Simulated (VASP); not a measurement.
ScBiTe3:

```
CELL_PARAMETERS angstrom
4.41555 0.00000 0.00000
0.00000 4.41555 0.00000
0.00000 0.00000 8.75838
ATOMIC_POSITIONS crystal
Sc 0.00000 0.00000 0.70066
Bi 0.50000 0.50000 0.93190
Te 0.50000 0.00000 0.47318
Te 0.00000 0.50000 0.47318
Te 0.00000 0.00000 0.02019
```

The cell was generated, and may not be a known phase.

```yaml
Program: VASP 6.6.1
Task: relaxation of cell and atoms
Functional: PBE
Potentials_or_basis: VASP PAW PBE potentials, release 64 (Sc_sv, Bi_d, Te)
Cutoff: 600 eV
k_mesh: 8 × 8 × 4
Occupations: gaussian, width 0.1 eV
Spin: no spin polarisation
```

At the start: pressure 0.4 GPa; volume 34.15 Å³/atom.

Where does the relaxation end?

Over 12 steps the energy falls by 2.7 meV/atom and the volume is 34.56 Å³/atom (+1.2 %); space group P4mm (No. 99, to 0.1 Å) before and after.

Step by step:
```tsv
step	energy change (eV)	largest force (eV/Å)	pressure (GPa)	volume (Å³)
1	0.0000	0.4123	0.44	170.76
2	-0.0101	0.2010	-0.19	173.11
3	-0.0102	0.1764	-0.26	173.42
4	-0.0129	0.0339	0.01	172.58
5	-0.0130	0.0336	0.03	172.49
6	-0.0130	0.0330	0.03	172.47
7	-0.0132	0.0312	0.03	172.58
8	-0.0132	0.0301	0.01	172.62
9	-0.0133	0.0235	-0.01	172.74
10	-0.0133	0.0109	-0.06	173.00
11	-0.0134	0.0062	-0.04	172.92
12	-0.0134	0.0065	0.00	172.82
```

Final structure:
```
Sc Bi Te
1.0
     4.44199    0.00000    0.00000
     0.00000    4.44199    0.00000
     0.00000    0.00000    8.75878
Sc Bi Te
1 1 3
Direct
  0.00000 0.00000 0.69577
  0.50000 0.50000 0.93376
  0.50000 0.00000 0.47419
  0.00000 0.50000 0.47419
  0.00000 0.00000 0.02118
```

Caveat: this functional lacks dispersion, which binds layers or chains, so the pressure and a relaxed spacing across them are unreliable.

Run time: the PBE cell relaxation behind this (5 atoms in its input) needed 10 min on one MPI rank of Intel Xeon 6975P-C (Granite Rapids). The command was `mpirun -np 1 vasp_std > vasp.out`. The host was shared, so the time is rough.
